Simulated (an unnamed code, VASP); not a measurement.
# C: VASP beside the unnamed code

```
C
1.0
     2.50517    0.00000    0.00000
    -1.25259    2.16954    0.00000
     0.00000    0.00000   12.27277
C
12
Cartesian
  1.2526 0.7232 4.3466
  0.0000 1.4464 10.4830
  1.2526 0.7232 1.7897
  0.0000 1.4464 7.9261
  1.2526 0.7232 5.8807
  0.0000 1.4464 12.0171
  1.2526 0.7232 0.2556
  0.0000 1.4464 6.3920
  0.0000 0.0000 9.9716
  0.0000 0.0000 3.8352
  0.0000 0.0000 8.4375
  0.0000 0.0000 2.3011
```

Alike in both runs: task single point; functional revPBE; k mesh 12 × 12 × 3; occupations fermi-dirac, width 0.05 eV; no spin polarisation.

```csv
,VASP,unnamed code
version,VASP 6.6.1,unnamed code
potentials or method,"VASP PAW PBE potentials, release 64 (C)",unnamed-code PAW
plane-wave cutoff (eV),520,420
valence electrons in the cell,48,48
```

|  | VASP | unnamed code | unnamed code less VASP |
| --- | --- | --- | --- |
| gap on the k mesh at the Fermi level (eV) | 4.42 | 4.44 | +0.011 |
| least direct gap on the mesh (eV) | 5.35 | 5.36 | +0.010 |
| pressure (GPa) | 16.7 | 16.1 | -0.65 |
| traceless stress, the component that is largest in VASP (GPa) | 5.73 | 5.73 | -0.002 |
| rms of the force components (eV/Å) | 0.157 | 0.157 | -0.0002 |

VASP's potentials were made for PBE, not for revPBE. Atom by atom the forces differ by 0.000 eV/Å (rms over components).

Noted on the unnamed code's run: odd divisions of the mesh miss points on the zone boundary, where band edges often lie, so the gap on the mesh can be too wide.

Run times:

|  | VASP | unnamed code |
| --- | --- | --- |
| wall time | not given | 2.8 s |
| run on | 1 core | 2 threads |
| processor | AMD EPYC 7R13 (Zen 3) | Arm Neoverse V1 |
| launch command | `mpirun -np 1 vasp_std > vasp.out` | `dft run input.yaml --threads 2 --pin off --max-ram 5120MiB --backend cpu --events-out ev --progress --plain --runs-dir out` |

Each run was timed once on a shared host, so it is rough. A run may also have computed things that aren't shown. The unnamed code was a development build. These times show the scale of the cost.
